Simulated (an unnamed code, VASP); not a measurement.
Y in VASP and in the unnamed code

```xyz
2
Lattice="0.0000 3.2372 3.2372 3.2372 0.0000 3.2372 3.2372 3.2372 0.0000" Properties=species:S:1:pos:R:3 pbc="T T T"
Y    -0.8093   -0.8093   -0.8093
Y     0.8093    0.8093    0.8093
```

Change from the starting cell: volume scaled by 0.76, LAPW.

Alike in both runs: task single point; functional PBE; k mesh 11 × 11 × 11; occupations fermi-dirac, width 0.1 eV; no spin polarisation.

|  | VASP | unnamed code |
| --- | --- | --- |
| version | VASP 6.6.1 | unnamed code |
| potentials or method | VASP PAW PBE potentials, release 64 (Y_sv), cutoff 520 eV | all-electron LAPW, scalar-relativistic |

```csv
,VASP,unnamed code,unnamed code less VASP
pressure (GPa),3.8,3.7,-0.11
```

The unnamed code ran all-electron here, and VASP with PAW potentials.

How long it took:

|  | VASP | unnamed code |
| --- | --- | --- |
| wall time | not given | 23 s |
| run on | 1 core | 1 thread |
| processor | virtual AMD Turin | Arm Neoverse V1 |
| launch command | `mpirun -np 1 vasp_std > vasp.out` | `dft run input.yaml --threads 1 --pin off --max-ram 2048MiB --backend cpu --events-out ev --progress --plain --runs-dir out` |

Each run was timed once on a host shared with other jobs, which can slow it. A run may also have computed things that aren't shown. The unnamed code was a development build.
